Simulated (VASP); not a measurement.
# EuBi (F-43m) in VASP: a series of runs, part 2 of 2

VASP 6.6.1. Earlier steps stand in the parts before.

**3. Single point, PBE, collinear spin, ferromagnetic start**

This run uses another cell than the first one, of 48.64 Å³/atom, 1.007 times its volume.

File INCAR:

```
ALGO     = Fast           # electronic algorithm
EDIFF    = 1E-6           # SCF threshold, eV
ENCUT    = 520            # plane-wave cutoff, eV
GGA      = PE             # functional
ISIF     = 2              # what is computed and relaxed
ISMEAR   = 0              # smearing method
ISPIN    = 2              # spin polarisation
LASPH    = True           # aspherical terms in the spheres
LCHARG   = False          # write CHGCAR
LMAXMIX  = 6              # l up to which the mixer works
LORBIT   = 11             # projections on sites
LREAL    = False          # projectors in reciprocal space
LWAVE    = False          # write WAVECAR
MAGMOM   = 7.18 0         # initial moments
NBANDS   = 27             # bands
NELM     = 150            # most SCF steps
PREC     = Accurate       # precision mode
SIGMA    = 0.05           # smearing width, eV
```

File KPOINTS:

```
k-points
0
Gamma
  8 8 8
```

File POSCAR:

```
EuBi
1.0
    0.0000000000      3.6503006188      3.6503006188
    3.6503006188      0.0000000000      3.6503006188
    3.6503006188      3.6503006188      0.0000000000
Eu Bi
1 1
Direct
    0.0000000000      0.0000000000      0.0000000000
    0.2500000000      0.2500000000      0.2500000000
```

Potentials or basis: VASP PAW PBE potentials, release 64 (Eu, Bi_d).

Started as:

```bash
$ cat potpaw_PBE.64/Eu/POTCAR potpaw_PBE.64/Bi_d/POTCAR > POTCAR
$ mpirun -np 1 vasp_std > vasp.out
```

OUTCAR:

```text
EDIFF = 1E-6
   ENCUT = 520
   GGA = PE
   ISIF = 2
   ISMEAR = 0
   ISPIN = 2
   LASPH = True
   LORBIT = 11
   LREAL = False
   NELM = 150
   PREC = Accurate

 ion  position               nearest neighbor table
   1  0.000  0.000  0.000-   2 3.16   2 3.16   2 3.16   2 3.16
   2  0.250  0.250  0.250-   1 3.16   1 3.16   1 3.16   1 3.16

  LATTYP: Found a face centered cubic cell.
 ALAT       =     7.3006012376

  Lattice vectors:

 A1 = (   0.0000000000,   3.6503006188,   3.6503006188)
 A2 = (   3.6503006188,   0.0000000000,   3.6503006188)
 A3 = (   3.6503006188,   3.6503006188,   0.0000000000)

Analysis of symmetry for initial positions (statically):
=====================================================================
 Subroutine PRICEL returns:
 Original cell was already a primitive cell.

 Routine SETGRP: Setting up the symmetry group for a
 face centered cubic supercell.

 Subroutine GETGRP returns: Found 24 space group operations
 (whereof 24 operations were pure point group operations)
 out of a pool of 48 trial point group operations.

The static configuration has the point symmetry T_d .

Analysis of symmetry for dynamics (positions and initial velocities):
=====================================================================
 Subroutine PRICEL returns:
 Original cell was already a primitive cell.

 Routine SETGRP: Setting up the symmetry group for a
 face centered cubic supercell.

 Subroutine GETGRP returns: Found 24 space group operations
 (whereof 24 operations were pure point group operations)
 out of a pool of 48 trial point group operations.

The dynamic configuration has the point symmetry T_d .

Analysis of structural, dynamic, and magnetic symmetry:
=====================================================================
 Subroutine PRICEL returns:
 Original cell was already a primitive cell.

 Routine SETGRP: Setting up the symmetry group for a
 face centered cubic supercell.

 Subroutine GETGRP returns: Found 24 space group operations
 (whereof 24 operations were pure point group operations)
 out of a pool of 48 trial point group operations.

The overall configuration has the point symmetry T_d .

 Subroutine INISYM returns: Found 24 space group operations
 (whereof 24 operations are pure point group operations),
 and found     1 'primitive' translations

----------------------------------------------------------------------------------------

                                     Primitive cell

  volume of cell :      97.2783

  direct lattice vectors                    reciprocal lattice vectors
     0.000000000  3.650300619  3.650300619    -0.136975020  0.136975020  0.136975020
     3.650300619  0.000000000  3.650300619     0.136975020 -0.136975020  0.136975020
     3.650300619  3.650300619  0.000000000     0.136975020  0.136975020 -0.136975020

  length of vectors
     5.162304642  5.162304642  5.162304642     0.237247694  0.237247694  0.237247694

  position of ions in fractional coordinates (direct lattice)
     0.000000000  0.000000000  0.000000000
     0.250000000  0.250000000  0.250000000

  ion indices of the primitive-cell ions
   primitive index   ion index
                 1           1
                 2           2

----------------------------------------------------------------------------------------

[... 68 lines left out ...]
   NELM   =    150;   NELMIN=  2; NELMDL= -5     # of ELM steps
   EDIFF  = 0.1E-05   stopping-criterion for ELM
   LREAL  =      F    real-space projection
   EDIFFG = 0.1E-04   stopping-criterion for IOM
   NSW    =      0    number of steps for IOM
   IBRION =     -1    ionic relax: 0-MD 1-quasi-New 2-CG
   NFREE  =      0    steps in history (QN), initial steepest desc. (CG)
   ISIF   =      2    stress and relaxation
   ISYM   =      2    0-nonsym 1-usesym 2-fastsym
   POTIM  = 0.5000    time-step for ionic-motion
   TEBEG  =    0.0;   TEEND  =   0.0 temperature during run
   PSTRESS=    0.0 pullay stress
   NELECT =      32.0000    total number of electrons
   NUPDOWN=      -1.0000    fix difference up-down
   EMIN   =  10.00;   EMAX   =-10.00  energy-range for DOS
   EFERMI =   0.00;   METHOD = LEGACY
   ISMEAR =     0;   SIGMA  =   0.05  broadening in eV -4-tet -1-fermi 0-gaus
   EFERMI_NEDOS =   21; number of points for ismear=-14 and -15
   IALGO  =     68    algorithm
   IMIX   =      4    mixing-type and parameters
     AMIX     =   0.40;   BMIX     =  1.00
     AMIX_MAG =   1.60;   BMIX_MAG =  1.00
  volume/ion in A,a.u.               =      48.64       328.23
  Fermi-wavevector in a.u.,A,eV,Ry     =   1.130107  2.135592 17.376566  1.277142
  Thomas-Fermi vector in A             =   2.266802
   LORBIT       =     11    0 simple, 1 ext, 2 COOP (PROOUT), +10 PAW based schemes
   GGA     = PE    functional components
   LHFCALC =     F    Hartree Fock is set to
   AEXX    =    0.0000 exact exchange contribution
   IVDW    =     0    specifies the selected vdW correction
   LEPSILON=     F    determine dielectric tensor
   LRPA    =     F    only Hartree local field effects (RPA)
 spin polarized calculation
 RMM-DIIS sequential band-by-band and
 Gauss-broadening in eV      SIGMA  =   0.05
  energy-cutoff  :      520.00
  volume of cell :       97.28
 maximum number of plane-waves:      2685
 NGX is ok and might be reduce to    40
   NGX = 19   NGY = 19   NGZ = 19

 number of electron      31.9999990 magnetization       6.0008183

 Free energy of the ion-electron system (eV)
  ---------------------------------------------------
  ext. energy  EPLUGINS =         0.00000000
  ---------------------------------------------------
  free energy    TOTEN  =       -15.72884341 eV

  energy without entropy =      -15.72322936  energy(sigma->0) =      -15.72603638

 E-fermi :   1.4898     XC(G=0):  -7.8718

 val. band max:        1.4865867932   @ k =  -0.3750   0.5000   0.1250
 cond. band min:       1.4957155724   @ k =   0.3750   0.0000   0.0000
 fundamental gap:      0.0091287792
 Fermi energy:         1.4898115286

 spin component 1

 k-point     1 :       0.0000    0.0000    0.0000
  band No.  band energies     occupation
      1     -39.7882      1.00000
      2     -19.7203      1.00000
      3     -19.7203      1.00000
      4     -19.7203      1.00000
      5     -19.6358      1.00000
      6     -19.6358      1.00000
[... 709 lines left out ...]
     26       6.6395      0.00000
     27       9.2265      0.00000

 [... further k-points ...]

 spin component 2

 k-point     1 :       0.0000    0.0000    0.0000
  band No.  band energies     occupation
      1     -36.7968      1.00000
      2     -19.7524      1.00000
      3     -19.7524      1.00000
      4     -19.7524      1.00000
      5     -19.7046      1.00000
      6     -19.7046      1.00000
[... 709 lines left out ...]
     26       7.0575      0.00000
     27      13.3072      0.00000

 [... further k-points ...]

------------------------ aborting loop because EDIFF is reached ----------------------------------------

  FORCE on cell =-STRESS in cart. coord.  units (eV):
  Direction    XX          YY          ZZ          XY          YZ          ZX
  --------------------------------------------------------------------------------------
  -------------------------------------------------------------------------------------
  Total        0.5577504      0.5577504      0.5577504      0.0000000     -0.0000000      0.0000000
  in kB        9.1861718      9.1861718      9.1861718      0.0000000     -0.0000000      0.0000000
  external PRESSURE =       9.1861718 kB  Pullay stress =       0.0000000 kB

 VOLUME and BASIS-vectors are now :
 -----------------------------------------------------------------------------
  energy-cutoff  :      520.00
  volume of cell :       97.28
      direct lattice vectors                 reciprocal lattice vectors
     0.000000000  3.650300619  3.650300619    -0.136975020  0.136975020  0.136975020
     3.650300619  0.000000000  3.650300619     0.136975020 -0.136975020  0.136975020
     3.650300619  3.650300619  0.000000000     0.136975020  0.136975020 -0.136975020

 POSITION                                       TOTAL-FORCE (eV/Angst)
 -----------------------------------------------------------------------------------
      0.00000      0.00000      0.00000         0.000000      0.000000      0.000000
      1.82515      1.82515      1.82515        -0.000000     -0.000000     -0.000000
 -----------------------------------------------------------------------------------
    total drift:                                0.000000      0.000000      0.000000

  FREE ENERGIE OF THE ION-ELECTRON SYSTEM (eV)
  ---------------------------------------------------
  free  energy   TOTEN  =       -15.7288434072 eV

  energy  without entropy=      -15.7232293553  energy(sigma->0) =      -15.72603638

 total charge

# of ion       s       p       d       f       tot
--------------------------------------------------
    1        2.058   5.725   0.335   6.556  14.674
    2        1.451   1.677   9.871   0.000  12.999
--------------------------------------------------
tot          3.509   7.402  10.206   6.556  27.673

 magnetization (x)

# of ion       s       p       d       f       tot
--------------------------------------------------
    1       -0.006  -0.130   0.016   6.526   6.406
    2       -0.005  -0.317   0.002   0.000  -0.320
--------------------------------------------------
tot         -0.011  -0.447   0.018   6.526   6.086
```

Run time: 12 min. Hardware: 1 thread of Intel Xeon 6975P-C, shared host; peak memory 0.4 GiB.

Results:

- Free energy: -15.7288 eV
- Pressure: 0.9 GPa
- Band gap on the k mesh: zero (filled and empty bands overlap)
- Net moment: 6.00 μB per cell
- Site moments: Eu +6.41; Bi -0.32 μB
- Valence electrons inside the program's atomic spheres: Eu 14.67; Bi 13.00

Levels at points of the mesh, in eV from the Fermi level:
Spin up:
| k point | band 17 | band 18 | band 19 | band 20 | band 21 | band 22 |
| --- | --- | --- | --- | --- | --- | --- |
| (0.00, 0.00, 0.00) | -0.30 | -0.12 | -0.12 | -0.12 | 2.06 | 3.00 |
| (0.50, 0.00, 0.00) | -0.33 | -0.30 | 0.01 | 0.01 | 2.90 | 3.23 |
| (0.50, 0.50, 0.00) | -0.33 | -0.33 | 0.27 | 0.27 | 1.66 | 2.77 |
Spin down:
```tsv
k point	band 11	band 12	band 13	band 14	band 15	band 16
(0.00, 0.00, 0.00)	-0.53	-0.53	-0.53	1.70	3.60	3.60
(0.50, 0.00, 0.00)	-1.60	-0.33	-0.33	3.23	3.67	3.71
(0.50, 0.50, 0.00)	-1.81	-0.11	-0.11	1.88	3.13	4.16
```

Caveat: spin-orbit coupling is left out, which moves the levels of the heavy elements; without U or exact exchange the f levels are misplaced, which can close gaps and shift moments and volumes. The state reached can hang on the start; a lower one may exist.
